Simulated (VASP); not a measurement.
# Al2GaN3 (I4/mmm) in VASP: a series of runs

The runs below take Al2GaN3 through single point, relaxation of cell and atoms, with PBE.

Everything below comes from runs of VASP 6.6.1. Logs are shortened: lines on timing, memory, paths and dates and some standing lists are left out, and cuts for length are marked.

## (1) The cell of the first run

Symmetry: I4/mmm, No. 139, tetragonal system. Conventional cell: a = 2.927 Å, b = 2.927 Å, c = 12.437 Å, α = 90.00°, β = 90.00°, γ = 90.00°. Within 2.7 Å of Al (site symmetry 4mm) lie 6 N at 2.02 to 2.09 Å. Within 2.7 Å of Ga (site symmetry 4/mmm) lie 6 N at 2.07 to 2.11 Å. N (site symmetry 4mm) has 5 Al at 2.02 to 2.07 Å and 1 Ga at 2.11 Å within 2.7 Å. Within 2.7 Å of N (site symmetry 4/mmm) lie 4 Ga at 2.07 Å and 2 Al at 2.09 Å.

## (2) Single point, PBE

INCAR reads:

```
ALGO = Normal
EDIFF = 1E-6
ENCUT = 520
GGA = PE
ISIF = 2
ISMEAR = 0
LASPH = T
LCHARG = F
LREAL = F
LWAVE = F
NBANDS = 26
NELM = 100
PREC = Accurate
SIGMA = 0.02
```

KPOINTS reads:

```
k-points
0
Gamma
  12 12 12
```

POSCAR reads:

```
Al2GaN3
1.0
   -1.4634511569      1.4634511569      6.2186688887
    1.4634511569     -1.4634511569      6.2186688887
    1.4634511569      1.4634511569     -6.2186688887
Al Ga N
2 1 3
Direct
    0.8322807037      0.8322807037      0.0000000000
    0.1677192963      0.1677192963      0.0000000000
    0.5000000000      0.5000000000      0.0000000000
    0.6696051623      0.6696051623      0.0000000000
    0.3303948377      0.3303948377      0.0000000000
    0.0000000000      0.0000000000      0.0000000000
```

Potentials or basis: VASP PAW PBE potentials, release 64 (Al, Ga_d, N).

Started as:

```bash
$ cat potpaw_PBE.64/Al/POTCAR potpaw_PBE.64/Ga_d/POTCAR potpaw_PBE.64/N/POTCAR > POTCAR
$ mpirun -np 1 vasp_std > vasp.out
```

OUTCAR:

```text
EDIFF = 1E-6
   ENCUT = 520
   GGA = PE
   ISIF = 2
   ISMEAR = 0
   LASPH = T
   LREAL = F
   NELM = 100
   PREC = Accurate

 ion  position               nearest neighbor table
   1  0.832  0.832  0.000-   4 2.02   5 2.07   5 2.07   5 2.07   5 2.07   6 2.09   2 2.91   2 2.91
                             2 2.91   2 2.91   3 2.94   3 2.94   3 2.94   3 2.94
   2  0.168  0.168  0.000-   5 2.02   4 2.07   4 2.07   4 2.07   4 2.07   6 2.09   1 2.91   1 2.91
                             1 2.91   1 2.91   3 2.94   3 2.94   3 2.94   3 2.94
   3  0.500  0.500  0.000-   6 2.07   6 2.07   6 2.07   6 2.07   5 2.11   4 2.11   2 2.94   2 2.94
                             1 2.94   1 2.94   1 2.94   2 2.94   1 2.94   2 2.94
   4  0.670  0.670  0.000-   1 2.02   2 2.07   2 2.07   2 2.07   2 2.07   3 2.11
   5  0.330  0.330  0.000-   2 2.02   1 2.07   1 2.07   1 2.07   1 2.07   3 2.11
   6  0.000  0.000  0.000-   3 2.07   3 2.07   3 2.07   3 2.07   2 2.09   1 2.09

  LATTYP: Found a body centered tetragonal cell.
 ALAT       =     2.9269023138
 C/A-ratio  =     4.2493176895

  Lattice vectors:

 A1 = (  -1.4634511569,   1.4634511569,   6.2186688887)
 A2 = (   1.4634511569,  -1.4634511569,   6.2186688887)
 A3 = (   1.4634511569,   1.4634511569,  -6.2186688887)

Analysis of symmetry for initial positions (statically):
=====================================================================
 Subroutine PRICEL returns:
 Original cell was already a primitive cell.

 Routine SETGRP: Setting up the symmetry group for a
 body centered tetragonal supercell.

 Subroutine GETGRP returns: Found 16 space group operations
 (whereof 16 operations were pure point group operations)
 out of a pool of 16 trial point group operations.

The static configuration has the point symmetry D_4h.

Analysis of symmetry for dynamics (positions and initial velocities):
=====================================================================
 Subroutine PRICEL returns:
 Original cell was already a primitive cell.

 Routine SETGRP: Setting up the symmetry group for a
 body centered tetragonal supercell.

 Subroutine GETGRP returns: Found 16 space group operations
 (whereof 16 operations were pure point group operations)
 out of a pool of 16 trial point group operations.

The dynamic configuration has the point symmetry D_4h.

 Subroutine INISYM returns: Found 16 space group operations
 (whereof 16 operations are pure point group operations),
 and found     1 'primitive' translations

----------------------------------------------------------------------------------------

                                     Primitive cell

  volume of cell :      53.2738

  direct lattice vectors                    reciprocal lattice vectors
    -1.463451157  1.463451157  6.218668889     0.000000000  0.341658140  0.080403059
     1.463451157 -1.463451157  6.218668889     0.341658140  0.000000000  0.080403059
     1.463451157  1.463451157 -6.218668889     0.341658140  0.341658140  0.000000000

  length of vectors
     6.554023293  6.554023293  6.554023293     0.350991362  0.350991362  0.483177575

  position of ions in fractional coordinates (direct lattice)
     0.832280704  0.832280704  0.000000000
     0.167719296  0.167719296  0.000000000
     0.500000000  0.500000000  0.000000000
     0.669605162  0.669605162  0.000000000
     0.330394838  0.330394838  0.000000000
     0.000000000  0.000000000  0.000000000

  ion indices of the primitive-cell ions
   primitive index   ion index
                 1           1
                 2           2
                 3           3
                 4           4
                 5           5
                 6           6

----------------------------------------------------------------------------------------

 KPOINTS: k-points

Automatic generation of k-mesh.
 Grid dimensions read from file:
 generate k-points for:   12   12   12

 Generating k-lattice:

  Cartesian coordinates                     Fractional coordinates (reciprocal lattice)
     0.000000000  0.028471512  0.006700255     0.083333333 -0.000000000  0.000000000
     0.028471512  0.000000000  0.006700255    -0.000000000  0.083333333  0.000000000
     0.028471512  0.028471512  0.000000000     0.000000000  0.000000000  0.083333333

  Length of vectors
     0.029249280  0.029249280  0.040264798

  Shift w.r.t. Gamma in fractional coordinates (k-lattice)
     0.000000000  0.000000000  0.000000000

 Subroutine IBZKPT returns following result:
 ===========================================

 Found    163 irreducible k-points:

 Following reciprocal coordinates:
            Coordinates               Weight
  0.000000  0.000000  0.000000      1.000000
  0.083333 -0.000000  0.000000      8.000000
  0.166667  0.000000  0.000000      8.000000
  0.250000 -0.000000  0.000000      8.000000
  0.333333  0.000000 -0.000000      8.000000
  0.416667  0.000000  0.000000      8.000000
[... 16 lines left out ...]
  0.500000  0.166667  0.000000     16.000000
 -0.416667  0.166667  0.000000     16.000000
 [... further k-points ...]
   k-points           NKPTS =    163   k-points in BZ     NKDIM =    163   number of bands    NBANDS=     26
   number of dos      NEDOS =    301   number of ions     NIONS =      6
   total plane-waves  NPLWV = 125000
   dimension x,y,z NGX =    50 NGY =   50 NGZ =   50
   dimension x,y,z NGXF=   100 NGYF=  100 NGZF=  100
   ions per type =               2   1   3
   NGX,Y,Z   is equivalent  to a cutoff of  12.68, 12.68, 12.68 a.u.
   NGXF,Y,Z  is equivalent  to a cutoff of  25.37, 25.37, 25.37 a.u.
 SYSTEM =  unknown system
   PREC   = accura    normal or accurate (medium, high low for compatibility)
   ISTART =      0    job   : 0-new  1-cont  2-samecut
   ICHARG =      2    charge: 1-file 2-atom 10-const
   ISPIN  =      1    spin polarized calculation?
   LNONCOLLINEAR =      F non collinear calculations
   LSORBIT =      F    spin-orbit coupling
   LASPH  =      T    aspherical Exc in radial PAW
   ENCUT  =  520.0 eV  38.22 Ry    6.18 a.u.  12.19 12.19 12.19*2*pi/ulx,y,z
   NELM   =    100;   NELMIN=  2; NELMDL= -5     # of ELM steps
   EDIFF  = 0.1E-05   stopping-criterion for ELM
   LREAL  =      F    real-space projection
   EDIFFG = 0.1E-04   stopping-criterion for IOM
   NSW    =      0    number of steps for IOM
   IBRION =     -1    ionic relax: 0-MD 1-quasi-New 2-CG
   NFREE  =      0    steps in history (QN), initial steepest desc. (CG)
   ISIF   =      2    stress and relaxation
   ISYM   =      2    0-nonsym 1-usesym 2-fastsym
   POTIM  = 0.5000    time-step for ionic-motion
   TEBEG  =    0.0;   TEEND  =   0.0 temperature during run
   PSTRESS=    0.0 pullay stress
   NELECT =      34.0000    total number of electrons
   NUPDOWN=      -1.0000    fix difference up-down
   EMIN   =  10.00;   EMAX   =-10.00  energy-range for DOS
   EFERMI =   0.00;   METHOD = LEGACY
   ISMEAR =     0;   SIGMA  =   0.02  broadening in eV -4-tet -1-fermi 0-gaus
   EFERMI_NEDOS =   21; number of points for ismear=-14 and -15
   IALGO  =     38    algorithm
   IMIX   =      4    mixing-type and parameters
     AMIX     =   0.40;   BMIX     =  1.00
     AMIX_MAG =   1.60;   BMIX_MAG =  1.00
  volume/ion in A,a.u.               =       8.88        59.92
  Fermi-wavevector in a.u.,A,eV,Ry     =   1.409494  2.663557 27.030325  1.986673
  Thomas-Fermi vector in A             =   2.531544
   LORBIT       =      0    0 simple, 1 ext, 2 COOP (PROOUT), +10 PAW based schemes
   GGA     = PE    functional components
   LHFCALC =     F    Hartree Fock is set to
   AEXX    =    0.0000 exact exchange contribution
   IVDW    =     0    specifies the selected vdW correction
   LEPSILON=     F    determine dielectric tensor
   LRPA    =     F    only Hartree local field effects (RPA)
 non-spin polarized calculation
 Gauss-broadening in eV      SIGMA  =   0.02
  energy-cutoff  :      520.00
  volume of cell :       53.27
 maximum number of plane-waves:      1491
 NGX is ok and might be reduce to    50
   NGX = 25   NGY = 25   NGZ = 25

 number of electron      34.0000000 magnetization

 Free energy of the ion-electron system (eV)
  ---------------------------------------------------
  ext. energy  EPLUGINS =         0.00000000
  ---------------------------------------------------
  free energy    TOTEN  =       -40.10447352 eV

  energy without entropy =      -40.10447352  energy(sigma->0) =      -40.10447352

 E-fermi :   9.0238     XC(G=0): -12.4459

 val. band max:        8.9396008403   @ k =   0.5000   0.5000   0.3333
 cond. band min:      11.3570876628   @ k =   0.5000   0.5000   0.0000
 fundamental gap:      2.4174868225
 Fermi energy:         9.0238218363

 k-point     1 :       0.0000    0.0000    0.0000
  band No.  band energies     occupation
      1      -8.3480      2.00000
      2      -6.6891      2.00000
      3      -5.5332      2.00000
      4      -5.0361      2.00000
      5      -4.7721      2.00000
      6      -4.7721      2.00000
[... 18 lines left out ...]
     25      21.7008      0.00000
     26      21.7009      0.00000

 k-point     2 :       0.0833   -0.0000    0.0000
  band No.  band energies     occupation
      1      -8.2499      2.00000
      2      -6.6371      2.00000
      3      -5.4975      2.00000
      4      -5.0260      2.00000
      5      -4.7782      2.00000
      6      -4.7710      2.00000
[... 18 lines left out ...]
     25      20.9961      0.00000
     26      21.8117      0.00000

 k-point     3 :       0.1667    0.0000    0.0000
  band No.  band energies     occupation
      1      -7.9609      2.00000
      2      -6.4844      2.00000
      3      -5.4093      2.00000
      4      -4.9988      2.00000
      5      -4.8214      2.00000
      6      -4.7977      2.00000
[... 572 lines left out ...]
 k-point    23 :       0.5000    0.1667    0.0000
  band No.  band energies     occupation
      1      -6.0368      2.00000
      2      -5.7285      2.00000
      3      -5.0346      2.00000
      4      -4.9626      2.00000
      5      -4.9132      2.00000
      6      -4.7630      2.00000
[... 18 lines left out ...]
     25      19.7696      0.00000
     26      20.0783      0.00000

 k-point    24 :      -0.4167    0.1667    0.0000
  band No.  band energies     occupation
      1      -6.2466      2.00000
      2      -5.8319      2.00000
      3      -4.9998      2.00000
      4      -4.9371      2.00000
      5      -4.8743      2.00000
      6      -4.7422      2.00000
[... 18 lines left out ...]
     25      19.9435      0.00000
     26      20.4585      0.00000

 [... further k-points ...]

------------------------ aborting loop because EDIFF is reached ----------------------------------------

  FORCE on cell =-STRESS in cart. coord.  units (eV):
  Direction    XX          YY          ZZ          XY          YZ          ZX
  --------------------------------------------------------------------------------------
  -------------------------------------------------------------------------------------
  Total        0.0517276      0.0517276      0.0547729      0.0000000      0.0000000      0.0000000
  in kB        1.5556755      1.5556755      1.6472600      0.0000000      0.0000000      0.0000000
  external PRESSURE =       1.5862037 kB  Pullay stress =       0.0000000 kB

 VOLUME and BASIS-vectors are now :
 -----------------------------------------------------------------------------
  energy-cutoff  :      520.00
  volume of cell :       53.27
      direct lattice vectors                 reciprocal lattice vectors
    -1.463451157  1.463451157  6.218668889     0.000000000  0.341658140  0.080403059
     1.463451157 -1.463451157  6.218668889     0.341658140  0.000000000  0.080403059
     1.463451157  1.463451157 -6.218668889     0.341658140  0.341658140  0.000000000

 POSITION                                       TOTAL-FORCE (eV/Angst)
 -----------------------------------------------------------------------------------
      0.00000      0.00000     10.35136         0.000000      0.000000     -0.004479
      0.00000      0.00000      2.08598         0.000000      0.000000      0.004479
      0.00000      0.00000      6.21867         0.000000      0.000000     -0.000000
      0.00000      0.00000      8.32811         0.000000      0.000000      0.024056
      0.00000      0.00000      4.10923        -0.000000     -0.000000     -0.024056
      0.00000      0.00000      0.00000         0.000000      0.000000      0.000000
 -----------------------------------------------------------------------------------
    total drift:                               -0.000000      0.000000     -0.000000

  FREE ENERGIE OF THE ION-ELECTRON SYSTEM (eV)
  ---------------------------------------------------
  free  energy   TOTEN  =       -40.1044735153 eV

  energy  without entropy=      -40.1044735153  energy(sigma->0) =      -40.10447352
```

Wall time 6.5 min (1 thread of Intel Xeon 6975P-C (Granite Rapids), shared host); peak memory 0.48 GiB.

Results:

* Free energy: -40.1045 eV
* Pressure: 0.2 GPa
* Largest force: 0.024 eV/Å
* Band gap on the k mesh: 2.42 eV (least direct gap 3.28 eV)

Forces on the atoms (eV/Å):
```
Al   0.000  0.000 -0.004
Al   0.000  0.000  0.004
Ga   0.000  0.000  0.000
N    0.000  0.000  0.024
N    0.000  0.000 -0.024
N    0.000  0.000  0.000
```

A k mesh can miss the band edges.

## (3) Single point, PBE

INCAR reads:

```
SYSTEM = Al2GaN3
ALGO = Normal ; EDIFF = 1E-6
ENCUT = 520 ; GGA = PE
ISIF = 2 ; ISMEAR = 0
LASPH = .True. ; LCHARG = .False.
LREAL = .False. ; LWAVE = .False.
NBANDS = 26 ; NELM = 100
PREC = Accurate ; SIGMA = 0.02
```

KPOINTS reads:

```
k-points
0
Gamma
  14 14 14
  0 0 0
```

POSCAR is that of step 2.

Potentials or basis: VASP PAW PBE potentials, release 64 (Al, Ga_d, N).

Started as:

```bash
$ cat potpaw_PBE.64/Al/POTCAR potpaw_PBE.64/Ga_d/POTCAR potpaw_PBE.64/N/POTCAR > POTCAR
$ mpirun -np 1 vasp_std > vasp.out
```

It took 8.4 min on 1 thread of Intel Xeon 6975P-C (Granite Rapids), shared host; peak memory 0.56 GiB.

Results (log left out):

```
Free energy            : -40.1045 eV
Pressure               : 0.2 GPa
Largest force          : 0.024 eV/Å
Band gap on the k mesh : 2.45 eV (least direct gap 3.28 eV)
```

Forces on the atoms (eV/Å):
```
Al   0.000  0.000 -0.004
Al   0.000  0.000  0.004
Ga   0.000  0.000  0.000
N    0.000  0.000  0.024
N    0.000  0.000 -0.024
N    0.000  0.000  0.000
```

Levels at points of the mesh, in eV from the valence-band top:
| k point | band 15 | band 16 | band 17 | band 18 | band 19 | band 20 |
| --- | --- | --- | --- | --- | --- | --- |
| (0.00, 0.00, 0.00) | -0.16 | -0.15 | -0.15 | 3.18 | 4.90 | 5.50 |
| (0.50, 0.00, 0.00) | -0.97 | -0.65 | -0.11 | 5.44 | 6.97 | 7.36 |
| (0.50, 0.50, 0.00) | -3.64 | -2.80 | -2.79 | 2.45 | 5.40 | 6.17 |
| (0.50, 0.50, 0.50) | -1.17 | -0.72 | -0.72 | 2.65 | 5.93 | 6.16 |

## (4) Relaxation of cell and atoms, PBE

This run uses another cell than the first one, of 13.44 Å³/atom.

INCAR reads:

```
ALGO = Normal ; EDIFF = 1E-6
EDIFFG = -0.04 ; ENCUT = 600
GGA = PE ; IBRION = 2
ISIF = 3 ; ISMEAR = 0
LASPH = True ; LCHARG = False
LREAL = False ; LWAVE = False
NELM = 100 ; NSW = 90
PREC = Accurate ; SIGMA = 0.1
```

KPOINTS reads:

```
k-points
0
Gamma
  8 8 8
```

POSCAR reads:

```
Al2GaN3
1.0
   -1.6812184300      1.6812184300      7.1328057100
    1.6812184300     -1.6812184300      7.1328057100
    1.6812184300      1.6812184300     -7.1328057100
Al Ga N
2 1 3
Direct
    0.8333333300      0.8333333300      0.0000000000
    0.1666666700      0.1666666700      0.0000000000
    0.5000000000      0.5000000000      0.0000000000
    0.6666666700      0.6666666700      0.0000000000
    0.3333333300      0.3333333300      0.0000000000
    0.0000000000      0.0000000000      0.0000000000
```

Started as:

```bash
$ cat potpaw_PBE.64/Al/POTCAR potpaw_PBE.64/Ga_d/POTCAR potpaw_PBE.64/N/POTCAR > POTCAR
$ mpirun -np 1 vasp_std > vasp.out
```

Run time: 16 min. Hardware: 1 thread of Intel Xeon 6975P-C (Granite Rapids), shared host; peak memory 0.64 GiB.

The run converged. Its results:

| Property | Result |
| --- | --- |
| Free energy | -40.1462 eV |
| Relaxed volume | 8.88 Å³/atom |
| Relaxed cell | a = 6.553 Å, b = 6.553 Å, c = 6.553 Å, α = 154.18°, β = 154.18°, γ = 36.84° |
| Space group after relaxing (to 0.1 Å) | I4/mmm (No. 139) |
| Energy gained by relaxing | 831.7 meV/atom |
| Ionic steps | 9 |
| Pressure after relaxing | 0.0 GPa |
| Largest force after relaxing | 0.009 eV/Å |
| Band gap on the k mesh | 2.53 eV (least direct gap 3.28 eV) |

Forces in eV/Å, atoms in the order of the input:
```
Al   0.000  0.000  0.001
Al   0.000  0.000 -0.001
Ga   0.000  0.000  0.000
N    0.000  0.000  0.009
N    0.000  0.000 -0.009
N    0.000  0.000  0.000
```

Stress tensor (GPa, compression positive):
```
-0.08  0.00  0.00
 0.00 -0.08  0.00
 0.00  0.00  0.06
```

The path:
```csv
step,energy change (eV),largest force (eV/Å),pressure (GPa),volume (Å³)
1,0.0000,0.3960,-39.61,80.64
2,-4.4542,0.5510,33.15,47.75
3,-4.9753,0.5054,-0.08,53.33
4,-4.9726,0.5078,2.13,52.86
5,-4.9864,0.1590,-1.87,53.72
6,-4.9873,0.1564,-1.00,53.55
7,-4.9901,0.0455,0.24,53.26
8,-4.9901,0.0500,0.12,53.27
9,-4.9902,0.0091,-0.04,53.30
```

Final structure:
```cif
data_structure
_symmetry_space_group_name_H-M 'P 1'
_symmetry_Int_Tables_number 1
_cell_length_a 6.5532
_cell_length_b 6.5532
_cell_length_c 6.5532
_cell_angle_alpha 154.182
_cell_angle_beta 154.182
_cell_angle_gamma 36.836
_cell_volume 53.30
loop_
_atom_site_label
_atom_site_type_symbol
_atom_site_fract_x
_atom_site_fract_y
_atom_site_fract_z
_atom_site_occupancy
Al1 Al 0.83225 0.83225 0.00000 1
Al2 Al 0.16775 0.16775 0.00000 1
Ga1 Ga 0.50000 0.50000 0.00000 1
N1 N 0.66966 0.66966 0.00000 1
N2 N 0.33034 0.33034 0.00000 1
N3 N 0.00000 0.00000 0.00000 1
```

Levels at points of the mesh, in eV from the valence-band top:
```
           k point  band 14  band 15  band 16  band 17  band 18  band 19  band 20  band 21
(0.00, 0.00, 0.00)    -2.08    -0.09    -0.07    -0.07     3.25     4.97     5.57     6.32
(0.50, 0.00, 0.00)    -0.99    -0.89    -0.58    -0.04     5.51     7.04     7.43     8.39
(0.50, 0.50, 0.00)    -3.91    -3.56    -2.72    -2.72     2.53     5.48     6.25     6.34
(0.50, 0.50, 0.50)    -1.10    -1.10    -0.64    -0.64     2.72     6.00     6.23     6.73
```

Caveat: the volume moved by over 15 % at a fixed basis, so the end points are rough. A k mesh can miss the band edges.

## (5) Overview

| task | cell | k mesh | cutoff (eV) | smearing | gap on the mesh (eV) | pressure (GPa) | largest force (eV/Å) |
| --- | --- | --- | --- | --- | --- | --- | --- |
| single point | a = 6.554 Å, angles 154.2, 154.2, 36.8°, 6 atoms, atomic positions A | 12 × 12 × 12 | 520 | gaussian 0.02 eV | 2.42 | 0.2 | 0.02 |
| single point | a = 6.554 Å, angles 154.2, 154.2, 36.8°, 6 atoms, atomic positions A | 14 × 14 × 14 | 520 | gaussian 0.02 eV | 2.45 | 0.2 | 0.02 |
| relaxation of cell and atoms | relaxed from a = 7.519 Å, angles 154.2, 154.2, 36.9°, 6 atoms, atomic positions B | 8 × 8 × 8 | 600 | gaussian 0.1 eV | 2.53 | 0.0 | 0.01 |

Alike in all rows: level PBE; potentials or basis VASP PAW PBE potentials, release 64 (Al, Ga_d, N); no spin polarisation.

Caveats: the volume moved by over 15 % at a fixed basis, so the end points are rough (at least some runs).

Total energies depend on the potentials used, so only differences within one code and one set of settings carry meaning.
